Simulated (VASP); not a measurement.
# HfH5 (P-62m) in VASP: a series of runs, part 2 of 2

VASP 6.6.1. The steps go on from the part before.

### 3 Single point, PBE

INCAR

```
PREC = Accurate
ENCUT = 520
EDIFF = 1E-7
ISMEAR = 0
SIGMA = 0.1
LREAL = False
LASPH = True
NELM = 100
ALGO = Normal
ISIF = 2
LWAVE = False
LCHARG = False
GGA = PE
NBANDS = 16
```

KPOINTS

```
regular mesh
0
Gamma
  6 6 6
```

POSCAR

```
HfH5
1.0
    3.6607613428      0.0000000000      0.0000000000
   -1.8303806714      3.1703123201      0.0000000000
    0.0000000000      0.0000000000      3.2767079689
Hf H
1 5
Direct
    0.0000000000      0.0000000000      0.5000000000
    0.6666666667      0.3333333333      0.5000000000
    0.3083090747      0.0000000000      0.0000000000
    0.6916909253      0.6916909253      0.0000000000
    0.0000000000      0.3083090747      0.0000000000
    0.3333333333      0.6666666667      0.5000000000
```

Potentials or basis: VASP PAW PBE potentials, release 64 (Hf_pv, H).

Launch:

```console
$ cat potpaw_PBE.64/Hf_pv/POTCAR potpaw_PBE.64/H/POTCAR > POTCAR
$ mpirun -np 1 vasp_std > vasp.out
```

OUTCAR:

```text
PREC = Accurate
   ENCUT = 520
   EDIFF = 1E-7
   ISMEAR = 0
   LREAL = False
   LASPH = True
   NELM = 100
   ISIF = 2
   GGA = PE

 ion  position               nearest neighbor table
   1  0.000  0.000  0.500-   3 1.99   3 1.99   5 1.99   4 1.99   4 1.99   5 1.99   6 2.11   2 2.11
                             2 2.11   6 2.11   2 2.11   6 2.11
   2  0.667  0.333  0.500-   1 2.11   1 2.11   1 2.11
   3  0.308  0.000  0.000-   1 1.99   1 1.99
   4  0.692  0.692  0.000-   1 1.99   1 1.99
   5  0.000  0.308  0.000-   1 1.99   1 1.99
   6  0.333  0.667  0.500-   1 2.11   1 2.11   1 2.11

  LATTYP: Found a hexagonal cell.
 ALAT       =     3.6607613428
 C/A-ratio  =     0.8950892074

  Lattice vectors:

 A1 = (   3.6607613428,   0.0000000000,   0.0000000000)
 A2 = (  -1.8303806714,   3.1703123201,   0.0000000000)
 A3 = (   0.0000000000,   0.0000000000,   3.2767079689)

Analysis of symmetry for initial positions (statically):
=====================================================================
 Subroutine PRICEL returns:
 Original cell was already a primitive cell.

 Routine SETGRP: Setting up the symmetry group for a
 hexagonal supercell.

 Subroutine GETGRP returns: Found 12 space group operations
 (whereof 12 operations were pure point group operations)
 out of a pool of 24 trial point group operations.

The static configuration has the point symmetry D_3h.

Analysis of symmetry for dynamics (positions and initial velocities):
=====================================================================
 Subroutine PRICEL returns:
 Original cell was already a primitive cell.

 Routine SETGRP: Setting up the symmetry group for a
 hexagonal supercell.

 Subroutine GETGRP returns: Found 12 space group operations
 (whereof 12 operations were pure point group operations)
 out of a pool of 24 trial point group operations.

The dynamic configuration has the point symmetry D_3h.

 Subroutine INISYM returns: Found 12 space group operations
 (whereof 12 operations are pure point group operations),
 and found     1 'primitive' translations

----------------------------------------------------------------------------------------

                                     Primitive cell

  volume of cell :      38.0287

  direct lattice vectors                    reciprocal lattice vectors
     3.660761343  0.000000000  0.000000000     0.273167220  0.157713168  0.000000000
    -1.830380671  3.170312320  0.000000000     0.000000000  0.315426336  0.000000000
     0.000000000  0.000000000  3.276707969     0.000000000  0.000000000  0.305184353

  length of vectors
     3.660761343  3.660761343  3.276707969     0.315426336  0.315426336  0.305184353

  position of ions in fractional coordinates (direct lattice)
     0.000000000  0.000000000  0.500000000
     0.666666667  0.333333333  0.500000000
     0.308309075  0.000000000  0.000000000
     0.691690925  0.691690925  0.000000000
     1.000000000  0.308309075  0.000000000
     0.333333333  0.666666667  0.500000000

  ion indices of the primitive-cell ions
   primitive index   ion index
                 1           1
                 2           2
                 3           3
                 4           4
                 5           5
                 6           6

[... 50 lines left out ...]
  0.166667  0.000000  0.500000      6.000000
  0.333333  0.000000  0.500000      6.000000
 [... further k-points ...]
   k-points           NKPTS =     28   k-points in BZ     NKDIM =     28   number of bands    NBANDS=     16
   number of dos      NEDOS =    301   number of ions     NIONS =      6
   total plane-waves  NPLWV =  18816
   dimension x,y,z NGX =    28 NGY =   28 NGZ =   24
   dimension x,y,z NGXF=    56 NGYF=   56 NGZF=   48
   ions per type =               1   5
   NGX,Y,Z   is equivalent  to a cutoff of  12.72, 12.72, 12.18 a.u.
   NGXF,Y,Z  is equivalent  to a cutoff of  25.43, 25.43, 24.35 a.u.
 SYSTEM =  unknown system
   PREC   = accura    normal or accurate (medium, high low for compatibility)
   ISTART =      0    job   : 0-new  1-cont  2-samecut
   ICHARG =      2    charge: 1-file 2-atom 10-const
   ISPIN  =      1    spin polarized calculation?
   LNONCOLLINEAR =      F non collinear calculations
   LSORBIT =      F    spin-orbit coupling
   LASPH  =      T    aspherical Exc in radial PAW
   ENCUT  =  520.0 eV  38.22 Ry    6.18 a.u.   6.81  6.81  6.09*2*pi/ulx,y,z
   NELM   =    100;   NELMIN=  2; NELMDL= -5     # of ELM steps
   EDIFF  = 0.1E-06   stopping-criterion for ELM
   LREAL  =      F    real-space projection
   EDIFFG = 0.1E-05   stopping-criterion for IOM
   NSW    =      0    number of steps for IOM
   IBRION =     -1    ionic relax: 0-MD 1-quasi-New 2-CG
   NFREE  =      0    steps in history (QN), initial steepest desc. (CG)
   ISIF   =      2    stress and relaxation
   ISYM   =      2    0-nonsym 1-usesym 2-fastsym
   POTIM  = 0.5000    time-step for ionic-motion
   TEBEG  =    0.0;   TEEND  =   0.0 temperature during run
   PSTRESS=    0.0 pullay stress
   NELECT =      15.0000    total number of electrons
   NUPDOWN=      -1.0000    fix difference up-down
   EMIN   =  10.00;   EMAX   =-10.00  energy-range for DOS
   EFERMI =   0.00;   METHOD = LEGACY
   ISMEAR =     0;   SIGMA  =   0.10  broadening in eV -4-tet -1-fermi 0-gaus
   EFERMI_NEDOS =   21; number of points for ismear=-14 and -15
   IALGO  =     38    algorithm
   IMIX   =      4    mixing-type and parameters
     AMIX     =   0.40;   BMIX     =  1.00
     AMIX_MAG =   1.60;   BMIX_MAG =  1.00
  volume/ion in A,a.u.               =       6.34        42.77
  Fermi-wavevector in a.u.,A,eV,Ry     =   1.200609  2.268822 19.612274  1.441461
  Thomas-Fermi vector in A             =   2.336440
   LORBIT       =      0    0 simple, 1 ext, 2 COOP (PROOUT), +10 PAW based schemes
   GGA     = PE    functional components
   LHFCALC =     F    Hartree Fock is set to
   AEXX    =    0.0000 exact exchange contribution
   IVDW    =     0    specifies the selected vdW correction
   LEPSILON=     F    determine dielectric tensor
   LRPA    =     F    only Hartree local field effects (RPA)
 non-spin polarized calculation
 Gauss-broadening in eV      SIGMA  =   0.10
  energy-cutoff  :      520.00
  volume of cell :       38.03
 maximum number of plane-waves:      1041
 NGX is ok and might be reduce to    28

 number of electron      14.9999997 magnetization

 Free energy of the ion-electron system (eV)
  ---------------------------------------------------
  ext. energy  EPLUGINS =         0.00000000
  ---------------------------------------------------
  free energy    TOTEN  =       -26.60599738 eV

  energy without entropy =      -26.59929668  energy(sigma->0) =      -26.60264703

 E-fermi :   2.2772     XC(G=0): -10.8639

 val. band max:        2.2358030424   @ k =   0.3333   0.1667   0.1667
 cond. band min:       2.5591341878   @ k =   0.3333   0.0000   0.1667
 fundamental gap:      0.3233311454
 Fermi energy:         2.2771866111

 k-point     1 :       0.0000    0.0000    0.0000
  band No.  band energies     occupation
      1     -27.4635      2.00000
      2     -27.4635      2.00000
      3     -27.1669      2.00000
      4      -7.8268      2.00000
      5      -1.7432      2.00000
      6       1.8949      2.00000
[... 433 lines left out ...]
      3     -27.4508      2.00000
      4      -3.0575      2.00000
      5      -2.9486      2.00000
      6      -0.4642      2.00000
[... 8 lines left out ...]
     15      13.5972      0.00000
     16      14.0437      0.00000

 [... further k-points ...]

------------------------ aborting loop because EDIFF is reached ----------------------------------------

  FORCE on cell =-STRESS in cart. coord.  units (eV):
  Direction    XX          YY          ZZ          XY          YZ          ZX
  --------------------------------------------------------------------------------------
  -------------------------------------------------------------------------------------
  Total       -0.1558737     -0.1558737     -0.1681579      0.0000000      0.0000000     -0.0000000
  in kB       -6.5670778     -6.5670778     -7.0846229      0.0000000      0.0000000     -0.0000000
  external PRESSURE =      -6.7395928 kB  Pullay stress =       0.0000000 kB

 VOLUME and BASIS-vectors are now :
 -----------------------------------------------------------------------------
  energy-cutoff  :      520.00
  volume of cell :       38.03
      direct lattice vectors                 reciprocal lattice vectors
     3.660761343  0.000000000  0.000000000     0.273167220  0.157713168  0.000000000
    -1.830380671  3.170312320  0.000000000     0.000000000  0.315426336  0.000000000
     0.000000000  0.000000000  3.276707969     0.000000000  0.000000000  0.305184353

 POSITION                                       TOTAL-FORCE (eV/Angst)
 -----------------------------------------------------------------------------------
      0.00000      0.00000      1.63835        -0.000000      0.000000      0.000000
      1.83038      1.05677      1.63835        -0.000000      0.000000      0.000000
      1.12865      0.00000      0.00000         0.009195     -0.000000      0.000000
      1.26606      2.19288      0.00000        -0.004598     -0.007963      0.000000
     -0.56432      0.97744      0.00000        -0.004598      0.007963     -0.000000
     -0.00000      2.11354      1.63835        -0.000000      0.000000      0.000000
 -----------------------------------------------------------------------------------
    total drift:                                0.000000      0.000000     -0.000000

  FREE ENERGIE OF THE ION-ELECTRON SYSTEM (eV)
  ---------------------------------------------------
  free  energy   TOTEN  =       -26.6059973825 eV

  energy  without entropy=      -26.5992966795  energy(sigma->0) =      -26.60264703
```

OSZICAR:

```text
N       E                     dE             d eps       ncg     rms          rms(c)
DAV:   1     0.214526107749E+02    0.21453E+02   -0.70963E+03   896   0.815E+02
DAV:   2    -0.266418795595E+02   -0.48094E+02   -0.45660E+02  1176   0.192E+02
DAV:   3    -0.281368215321E+02   -0.14949E+01   -0.14920E+01  1080   0.239E+01
DAV:   4    -0.281443701149E+02   -0.75486E-02   -0.75484E-02  1144   0.206E+00
DAV:   5    -0.281444276134E+02   -0.57498E-04   -0.57498E-04  1080   0.163E-01    0.520E+01
DAV:   6    -0.268295555909E+02    0.13149E+01   -0.83683E-01   960   0.706E+00    0.343E+01
DAV:   7    -0.266930439916E+02    0.13651E+00   -0.99322E-01  1168   0.742E+00    0.588E+00
DAV:   8    -0.266155567311E+02    0.77487E-01   -0.31579E-01   952   0.426E+00    0.162E+00
DAV:   9    -0.266059775915E+02    0.95791E-02   -0.29359E-02  1048   0.143E+00    0.302E-01
DAV:  10    -0.266059795792E+02   -0.19877E-05   -0.18795E-03  1208   0.317E-01    0.373E-01
DAV:  11    -0.266059995181E+02   -0.19939E-04   -0.11611E-04  1064   0.752E-02    0.713E-02
DAV:  12    -0.266059972469E+02    0.22712E-05   -0.65242E-06  1168   0.205E-02    0.129E-02
DAV:  13    -0.266059973992E+02   -0.15222E-06   -0.54220E-07  1096   0.500E-03    0.233E-03
DAV:  14    -0.266059973825E+02    0.16677E-07   -0.10485E-08   776   0.854E-04
   1 F= -.26605997E+02 E0= -.26602647E+02  d E =-.670070E-02
```

stdout:

```text
POSCAR found type information on POSCAR HfH
 POSCAR found :  2 types and       6 ions
 scaLAPACK will be used
 LDA part: xc-table for (Slater+PW92), standard interpolation
 POSCAR, INCAR and KPOINTS ok, starting setup
 FFT: planning ... GRIDC
 FFT: planning ... GRID_SOFT
 FFT: planning ... GRID
 WAVECAR not read
 entering main loop
```

Wall time 8.6 s (1 thread of Intel Xeon 6975P-C (Granite Rapids), shared host); peak memory 0.15 GiB.

Results:

```
Free energy            : -26.6060 eV
Pressure               : -0.7 GPa
Largest force          : 0.009 eV/Å
Band gap on the k mesh : zero (an odd number of electrons rules out a gap without spin polarisation)
```

Forces in eV/Å, atoms in the order of the input:
```
Hf   0.000  0.000  0.000
H    0.000  0.000  0.000
H    0.009  0.000  0.000
H   -0.005 -0.008  0.000
H   -0.005  0.008  0.000
H    0.000  0.000  0.000
```

Levels at points of the mesh, in eV from the Fermi level:
```
           k point  band 6  band 7  band 8  band 9  band 10  band 11
(0.00, 0.00, 0.00)   -0.38   -0.38    0.57    4.18     4.18     4.77
(0.50, 0.00, 0.00)   -3.89    0.97    1.83    2.79     4.37     4.66
(0.00, 0.00, 0.50)   -1.03   -1.03    1.16    1.78     1.78     6.79
(0.50, 0.00, 0.50)   -3.31   -2.98   -1.94    4.81     5.23     6.21
```

Caveat: spin-orbit coupling is left out, which moves the levels of the heavy elements; an odd number of electrons without spin polarisation forces a metal; a magnetic or distorted state may lie lower.

The gap in the log of VASP goes by the Fermi energy; the results here count the filled bands.